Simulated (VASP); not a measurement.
# TiB2 in VASP: single point with PBE

Aim: the single point of TiB2 with PBE.

Everything below comes from runs of VASP 6.6.1. Logs are shortened: lines on timing, memory, paths and dates and some standing lists are left out, and cuts for length are marked.

**1. The cell of the first run**

The cell holds a slab with vacuum, 9 atoms: a = 3.032 Å, b = 4.425 Å, c = 21.637 Å, α = 90.00°, β = 90.00°, γ = 110.03°.

**2. Single point, PBE**

File INCAR:

```
SYSTEM = TiB2
  ALGO = Normal
  DIPOL = 0.5 0.5 0.294
  EDIFF = 1E-6
  ENCUT = 420
  GGA = PE
  GGA_COMPAT = .FALSE.
  IDIPOL = 3
  ISIF = 2
  ISMEAR = 0
  LASPH = .TRUE.
  LCHARG = .TRUE.
  LDIPOL = .TRUE.
  LELF = .TRUE.
  LREAL = .FALSE.
  LVACPOTAV = .TRUE.
  LVHAR = .TRUE.
  LWAVE = .FALSE.
  NBANDS = 37
  NELM = 120
  NELMDL = -8
  PREC = Accurate
  SIGMA = 0.1
```

File KPOINTS:

```
k-points
0
G
  9 7 1
  0 0 0
```

File POSCAR:

```
TiB2
1.0
    3.0321012950      0.0000000000      0.0000000000
   -1.5160506475      4.1575960387      0.0000000000
    0.0000000000      0.0000000000     21.6365012870
B Ti
6 3
Direct
    0.4162083558      0.8324167117      0.1848727734
    0.9826916982      0.9653833964      0.2162373473
    0.1156583829      0.2313167658      0.2789664953
    0.6841555002      0.3682035919      0.3103241285
    0.8188849641      0.6374753617      0.3780133493
    0.3948399341      0.7893602615      0.3991634864
    0.6994500270      0.3989000541      0.2005550604
    0.3994230469      0.7987873805      0.2937076121
    0.0978377712      0.1958824013      0.3870006528
```

Potentials or basis: VASP PAW PBE potentials, release 64 (B, Ti_sv).

On the command line:

```
> cat potpaw_PBE.64/B/POTCAR potpaw_PBE.64/Ti_sv/POTCAR > POTCAR
> mpirun -np 1 vasp_std > vasp.out
```

OUTCAR:

```text
SYSTEM = TiB2
   EDIFF = 1E-6
   ENCUT = 420
   GGA = PE
   ISIF = 2
   ISMEAR = 0
   LASPH = .TRUE.
   LREAL = .FALSE.
   NELM = 120
   NELMDL = -8
   PREC = Accurate

 ion  position               nearest neighbor table
   1  0.416  0.832  0.185-   2 1.75   2 1.75   8 2.36   7 2.38   7 2.38   7 2.38
   2  0.983  0.965  0.216-   1 1.75   1 1.75   3 1.75   8 2.36   8 2.36   7 2.38   7 2.38   7 2.38

   3  0.116  0.231  0.279-   2 1.75   4 1.76   4 1.76   9 2.34   8 2.37   8 2.37   7 2.38   7 2.38
                             8 2.38
   4  0.684  0.368  0.310-   3 1.76   3 1.76   5 1.84   9 2.36   9 2.36   8 2.37   8 2.37   7 2.38
                             8 2.39
   5  0.819  0.637  0.378-   6 1.70   6 1.70   4 1.84   9 2.33   9 2.39   9 2.39   8 2.46   8 2.47

   6  0.395  0.789  0.399-   5 1.70   5 1.70   8 2.28   9 2.29   9 2.29   9 2.48
   7  0.699  0.399  0.201-   4 2.38   2 2.38   2 2.38   1 2.38   1 2.38   2 2.38   1 2.38   3 2.38
                             3 2.38
   8  0.399  0.799  0.294-   6 2.28   1 2.36   2 2.36   2 2.36   4 2.37   4 2.37   3 2.37   3 2.37
                             3 2.38   4 2.39   5 2.46   5 2.47
   9  0.098  0.196  0.387-   6 2.29   6 2.29   5 2.33   3 2.34   4 2.36   4 2.36   5 2.39   5 2.39
                             6 2.48

  LATTYP: Found a base centered orthorhombic cell.
 ALAT       =     3.0321012950
 B/A-ratio  =     2.7423859787
 C/A-ratio  =     7.1358108394

  Lattice vectors:

 A1 = (   1.5160506475,  -4.1575960387,   0.0000000000)
 A2 = (   1.5160506475,   4.1575960387,   0.0000000000)
 A3 = (   0.0000000000,   0.0000000000,  21.6365012870)

Analysis of symmetry for initial positions (statically):
=====================================================================
 Subroutine PRICEL returns:
 Original cell was already a primitive cell.

 Routine SETGRP: Setting up the symmetry group for a
 base centered orthorhombic supercell.

 Subroutine GETGRP returns: Found  1 space group operations
 (whereof  1 operations were pure point group operations)
 out of a pool of  8 trial point group operations.

The static configuration has the point symmetry C_1 .

Analysis of symmetry for dynamics (positions and initial velocities):
=====================================================================
 Subroutine PRICEL returns:
 Original cell was already a primitive cell.

 Routine SETGRP: Setting up the symmetry group for a
 base centered orthorhombic supercell.

 Subroutine GETGRP returns: Found  1 space group operations
 (whereof  1 operations were pure point group operations)
 out of a pool of  8 trial point group operations.

The dynamic configuration has the point symmetry C_1 .

 Subroutine INISYM returns: Found  1 space group operations
 (whereof  1 operations are pure point group operations),
 and found     1 'primitive' translations

----------------------------------------------------------------------------------------

                                     Primitive cell

  volume of cell :     272.7552

  direct lattice vectors                    reciprocal lattice vectors
     3.032101295  0.000000000  0.000000000     0.329804285  0.120261804  0.000000000
    -1.516050647  4.157596039  0.000000000     0.000000000  0.240523608  0.000000000
     0.000000000  0.000000000 21.636501287     0.000000000  0.000000000  0.046218193

  length of vectors
     3.032101295  4.425382965 21.636501287     0.351046675  0.240523608  0.046218193

  position of ions in fractional coordinates (direct lattice)
     0.416208356  0.832416712  0.184872773
     0.982691698  0.965383396  0.216237347
     0.115658383  0.231316766  0.278966495
     0.684155500  0.368203592  0.310324128
     0.818884964  0.637475362  0.378013349
     0.394839934  0.789360262  0.399163486
     0.699450027  0.398900054  0.200555060
     0.399423047  0.798787381  0.293707612
     0.097837771  0.195882401  0.387000653

  ion indices of the primitive-cell ions
   primitive index   ion index
                 1           1
[... 40 lines left out ...]
|     classes:                                                                |
|                                                                             |
|        The reciprocal lattice is base centered orthorhombic,                |
|        whereas your k-lattice is simple monoclinic.                         |
|                                                                             |
|     Results are often still useful ...                                      |
|                                                                             |
 -----------------------------------------------------------------------------

 WARNING: IBZKPT: internal override: KBLOWUP is changed to .FALSE.
      ... skipping the blow-up phase ...

 Subroutine IBZKPT returns following result:
 ===========================================

 Found     32 irreducible k-points:

 Following reciprocal coordinates:
            Coordinates               Weight
  0.000000  0.000000  0.000000      1.000000
  0.111111  0.000000  0.000000      2.000000
  0.222222 -0.000000  0.000000      2.000000
  0.333333  0.000000  0.000000      2.000000
  0.444444 -0.000000  0.000000      2.000000
  0.000000  0.142857  0.000000      2.000000
[... 16 lines left out ...]
 -0.111111  0.285714  0.000000      2.000000
  0.000000  0.428571  0.000000      2.000000
 [... further k-points ...]
   k-points           NKPTS =     32   k-points in BZ     NKDIM =     32   number of bands    NBANDS=     37
   number of dos      NEDOS =    301   number of ions     NIONS =      9
   total plane-waves  NPLWV =  90000
   dimension x,y,z NGX =    20 NGY =   30 NGZ =  150
   dimension x,y,z NGXF=    40 NGYF=   60 NGZF=  300
   ions per type =               6   3
   NGX,Y,Z   is equivalent  to a cutoff of  10.97, 11.27, 11.53 a.u.
   NGXF,Y,Z  is equivalent  to a cutoff of  21.93, 22.54, 23.05 a.u.
 SYSTEM =  TiB2
   PREC   = accura    normal or accurate (medium, high low for compatibility)
   ISTART =      0    job   : 0-new  1-cont  2-samecut
   ICHARG =      2    charge: 1-file 2-atom 10-const
   ISPIN  =      1    spin polarized calculation?
   LNONCOLLINEAR =      F non collinear calculations
   LSORBIT =      F    spin-orbit coupling
   LASPH  =      T    aspherical Exc in radial PAW
   ENCUT  =  420.0 eV  30.87 Ry    5.56 a.u.   5.07  7.39 36.15*2*pi/ulx,y,z
   NELM   =    120;   NELMIN=  2; NELMDL= -8     # of ELM steps
   EDIFF  = 0.1E-05   stopping-criterion for ELM
   LREAL  =      F    real-space projection
   EDIFFG = 0.1E-04   stopping-criterion for IOM
   NSW    =      0    number of steps for IOM
   IBRION =     -1    ionic relax: 0-MD 1-quasi-New 2-CG
   NFREE  =      0    steps in history (QN), initial steepest desc. (CG)
   ISIF   =      2    stress and relaxation
   ISYM   =      2    0-nonsym 1-usesym 2-fastsym
   POTIM  = 0.5000    time-step for ionic-motion
   TEBEG  =    0.0;   TEEND  =   0.0 temperature during run
   PSTRESS=    0.0 pullay stress
   NELECT =      54.0000    total number of electrons
   NUPDOWN=      -1.0000    fix difference up-down
   EMIN   =  10.00;   EMAX   =-10.00  energy-range for DOS
   EFERMI =   0.00;   METHOD = LEGACY
   ISMEAR =     0;   SIGMA  =   0.10  broadening in eV -4-tet -1-fermi 0-gaus
   EFERMI_NEDOS =   21; number of points for ismear=-14 and -15
   IALGO  =     38    algorithm
   IMIX   =      4    mixing-type and parameters
     AMIX     =   0.40;   BMIX     =  1.00
     AMIX_MAG =   1.60;   BMIX_MAG =  1.00
  volume/ion in A,a.u.               =      30.31       204.52
  Fermi-wavevector in a.u.,A,eV,Ry     =   0.954147  1.803075 12.386684  0.910396
  Thomas-Fermi vector in A             =   2.082866
   LORBIT       =      0    0 simple, 1 ext, 2 COOP (PROOUT), +10 PAW based schemes
   GGA     = PE    functional components
   LHFCALC =     F    Hartree Fock is set to
   AEXX    =    0.0000 exact exchange contribution
   IVDW    =     0    specifies the selected vdW correction
   LEPSILON=     F    determine dielectric tensor
   LRPA    =     F    only Hartree local field effects (RPA)
 non-spin polarized calculation
 Gauss-broadening in eV      SIGMA  =   0.10
  energy-cutoff  :      420.00
  volume of cell :      272.76
 maximum number of plane-waves:      5364
   NGX = 11   NGY = 15   NGZ = 73

 dipolmoment           0.000000      0.000000      0.013065 electrons x Angstroem

 number of electron      53.9999997 magnetization

 dipolmoment           0.000000      0.000000     -0.012758 electrons x Angstroem

 Free energy of the ion-electron system (eV)
  ---------------------------------------------------
  ext. energy  EPLUGINS =         0.00000000
  ---------------------------------------------------
  free energy    TOTEN  =       -68.18039559 eV

  energy without entropy =      -68.16234853  energy(sigma->0) =      -68.17137206

 E-fermi :  -0.4684     XC(G=0):  -4.5367

 val. band max:       -0.4741280898   @ k =  -0.2222   0.1429   0.0000
 cond. band min:      -0.4454837969   @ k =   0.3333   0.0000   0.0000
 fundamental gap:      0.0286442929
 Fermi energy:        -0.4683985924

 k-point     1 :       0.0000    0.0000    0.0000
  band No.  band energies     occupation
      1     -57.2575      2.00000
      2     -57.1871      2.00000
      3     -56.9525      2.00000
      4     -33.7254      2.00000
      5     -33.6678      2.00000
      6     -33.5074      2.00000
[... 949 lines left out ...]
     36       2.4348      0.00000
     37       2.6014      0.00000

 [... further k-points ...]

------------------------ aborting loop because EDIFF is reached ----------------------------------------

  FORCE on cell =-STRESS in cart. coord.  units (eV):
  Direction    XX          YY          ZZ          XY          YZ          ZX
  --------------------------------------------------------------------------------------
  -------------------------------------------------------------------------------------
  Total       -3.1176971     -4.5883709     -0.9245340     -0.0595023      0.4721370     -0.0117592
  in kB      -18.3135052    -26.9523148     -5.4307577     -0.3495192      2.7733561     -0.0690742
  external PRESSURE =     -16.8988592 kB  Pullay stress =       0.0000000 kB

 VOLUME and BASIS-vectors are now :
 -----------------------------------------------------------------------------
  energy-cutoff  :      420.00
  volume of cell :      272.76
      direct lattice vectors                 reciprocal lattice vectors
     3.032101295  0.000000000  0.000000000     0.329804285  0.120261804  0.000000000
    -1.516050647  4.157596039  0.000000000     0.000000000  0.240523608  0.000000000
     0.000000000  0.000000000 21.636501287     0.000000000  0.000000000  0.046218193

 POSITION                                       TOTAL-FORCE (eV/Angst)
 -----------------------------------------------------------------------------------
     -0.00000      3.46085      4.00000        -0.004255     -0.627650      1.258404
      1.51605      4.01367      4.67862        -0.002985     -0.363376     -1.560102
      0.00000      0.96172      6.03586        -0.007847      0.200598      0.104394
      1.51621      1.53084      6.71433         0.006740      0.016255      0.006802
      1.51650      2.65037      8.17889        -0.002247     -0.043288      0.007367
      0.00048      3.28184      8.63650         0.001738      0.018885      0.004309
      1.51605      1.65847      4.33931         0.012423      0.778723      0.189132
      0.00009      3.32104      6.35481        -0.000222     -0.005293     -0.011124
     -0.00031      0.81440      8.37334        -0.003345      0.025146      0.000818
 -----------------------------------------------------------------------------------
    total drift:                                0.000015     -0.000153     -0.001029

  FREE ENERGIE OF THE ION-ELECTRON SYSTEM (eV)
  ---------------------------------------------------
  free  energy   TOTEN  =       -68.1803955868 eV

  energy  without entropy=      -68.1623485293  energy(sigma->0) =      -68.17137206

 vacuum level on the upper side and lower side of the slab         3.941         4.124
```

Run time: 7.8 min. Hardware: 1 thread of Intel Xeon (Emerald Rapids), shared host; peak memory 0.4 GiB.

What came out:

```
Free energy            : -68.1804 eV
Largest force          : 1.602 eV/Å
Band gap on the k mesh : zero (bands 27 and 28 overlap by 0.63 eV)
```

Forces in eV/Å, atoms in the order of the input:
```
B   -0.004 -0.628  1.258
B   -0.003 -0.363 -1.560
B   -0.008  0.201  0.104
B    0.007  0.016  0.007
B   -0.002 -0.043  0.007
B    0.002  0.019  0.004
Ti   0.012  0.779  0.189
Ti   0.000 -0.005 -0.011
Ti  -0.003  0.025  0.001
```

The gap in the log of VASP goes by the Fermi energy; the results here count the filled bands.